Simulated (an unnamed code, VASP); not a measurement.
## Two plane-wave programs on PtSe2

```
CELL_PARAMETERS angstrom
3.62873 0.00000 0.00000
-1.81437 3.14257 0.00000
0.00000 0.00000 30.06206
ATOMIC_POSITIONS crystal
Pt 0.00000 0.00000 0.29938
Se 0.33333 0.66667 0.34458
Se 0.66667 0.33333 0.25418
```

Change from the starting cell: hydrostatic strain -2.0%.

Alike in both runs: task single point; functional HSE06; k mesh 6 × 6 × 1; no spin polarisation.

|  | VASP | unnamed code |
| --- | --- | --- |
| version | VASP 6.6.1 | unnamed code |
| potentials or method | VASP PAW PBE potentials, release 64 (Pt, Se) | plane waves, PAW |
| plane-wave cutoff (eV) | 520 | 420 |
| occupations | gaussian, width 0.01 eV | fixed |
| valence electrons in the cell | 22 | 50 |

|  | VASP | unnamed code | unnamed code less VASP |
| --- | --- | --- | --- |
| gap on the k mesh at the Fermi level (eV) | 2.10 | 2.11 | +0.013 |
| rms of the force components (eV/Å) | 0.138 | 0.130 | -0.0076 |

Atom by atom the forces differ by 0.008 eV/Å (rms over components). VASP's potentials hold 22 valence electrons a cell and the unnamed code's 50, so a difference there can come from the potentials and not from the codes. The unnamed code's warnings: stress exchange threshold loose, stress scf threshold loose.

Spin-orbit coupling is off throughout.

Time and hardware:

|  | VASP | unnamed code |
| --- | --- | --- |
| wall time | not given | 43 s |
| run on | 1 core | 2 threads |
| processor | Intel Xeon Platinum 8259CL (Skylake/Cascade Lake) | AMD EPYC 7R13 (Zen 3) |
| GPUs | none | 1 NVIDIA H100 GPU |
| launch command | `mpirun -np 1 vasp_std > vasp.out` | not recorded |

Each run was timed once on a shared host, so it is rough. A run may also have computed things that aren't shown. The unnamed code was a development build. These times show the scale of the cost.
